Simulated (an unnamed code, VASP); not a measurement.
# One calculation of CaO, two programs

```xyz
2
Lattice="0.0000 2.3057 2.3057 2.3057 0.0000 2.3057 2.3057 2.3057 0.0000" Properties=species:S:1:pos:R:3 pbc="T T T"
Ca    0.0000    0.0000    0.0000
O     2.3057    2.3057    2.3057
```

Alike in both runs: task single point; functional LDA; k mesh 8 × 8 × 8; occupations gaussian, width 0.02 eV; no spin polarisation.

|  | VASP | unnamed code |
| --- | --- | --- |
| version | VASP 6.6.1 | unnamed code |
| potentials or method | VASP PAW LDA potentials, release 64 (Ca_sv, O), cutoff 600 eV | scalar-relativistic, plane waves, PAW |
| valence electrons in the cell | 16 | 16 |

```csv
,VASP,unnamed code,unnamed code less VASP
gap on the k mesh at the Fermi level (eV),3.36,3.39,+0.032
least direct gap on the mesh (eV),3.69,3.72,+0.034
pressure (GPa),10.3,9.1,-1.16
```

LDA's correlation is that of Perdew and Zunger in VASP and of Perdew and Wang (1992) in the unnamed code.

Run times:

- unnamed code: 0.37 s of wall time on 4 threads of an Arm Neoverse V1, started by `dft run input.yaml --threads 4 --pin off --max-ram 10240MiB --backend cpu --events-out ev --progress --plain --runs-dir out`.

Each time is that of a single run on a host shared with other jobs, which can slow it. A time includes anything else that the run computed. The unnamed code was a development build.
